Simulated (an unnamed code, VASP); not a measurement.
**One calculation of Ru, two programs**

```
Ru
1.0
     8.16801    0.00000    0.00000
    -4.08401    7.07371    0.00000
     0.00000    0.00000    8.57401
Ru
36
Direct
  0.11111 0.22222 0.12500
  0.22222 0.11111 0.37500
  0.11111 0.22222 0.62500
  0.22222 0.11111 0.87500
  0.11111 0.55556 0.12500
  0.22222 0.44444 0.37500
  0.11111 0.55556 0.62500
  0.22222 0.44444 0.87500
  0.11111 0.88889 0.12500
  0.22222 0.77778 0.37500
  0.11111 0.88889 0.62500
  0.22222 0.77778 0.87500
  0.44444 0.22222 0.12500
  0.55556 0.11111 0.37500
  0.44444 0.22222 0.62500
  0.55556 0.11111 0.87500
  0.44444 0.55556 0.12500
  0.55556 0.44444 0.37500
  0.44444 0.55556 0.62500
  0.55556 0.44444 0.87500
  0.44444 0.88889 0.12500
  0.55556 0.77778 0.37500
  0.44444 0.88889 0.62500
  0.55556 0.77778 0.87500
  0.77778 0.22222 0.12500
  0.88889 0.11111 0.37500
  0.77778 0.22222 0.62500
  0.88889 0.11111 0.87500
  0.77778 0.55556 0.12500
  0.88889 0.44444 0.37500
  0.77778 0.55556 0.62500
  0.88889 0.44444 0.87500
  0.77778 0.88889 0.12500
  0.88889 0.77778 0.37500
  0.77778 0.88889 0.62500
  0.88889 0.77778 0.87500
```

Alike in both runs: task single point; functional PBE; k mesh 4 × 4 × 3; occupations methfessel-paxton of order 1, width 0.1 eV; no spin polarisation.

|  | VASP | unnamed code |
| --- | --- | --- |
| version | VASP 6.6.1 | unnamed code |
| potentials or method | VASP PAW PBE potentials, release 64 (Ru_pv) | plane-wave PAW DFT |
| plane-wave cutoff (eV) | 520 | 420 |
| valence electrons in the cell | 504 | 576 |

```tsv
	VASP	unnamed code	unnamed code less VASP
pressure (GPa)	-0.1	0.0	+0.10
traceless stress, the component that is largest in VASP (GPa)	1.68	1.71	+0.024
```

With one functional, cell and mesh, what is left measures potentials, basis and numerics. VASP's potentials hold 504 valence electrons a cell and the unnamed code's 576, so a difference there can come from the potentials and not from the codes.

Cost of the runs:

- unnamed code: 6.8 s of wall time on 1 NVIDIA H100 GPU, with 2 threads of an AMD EPYC 7R13 (Zen 3).

Each run was timed once on a shared host, so it is rough. A run may also have computed things that aren't shown. The unnamed code was a development build.
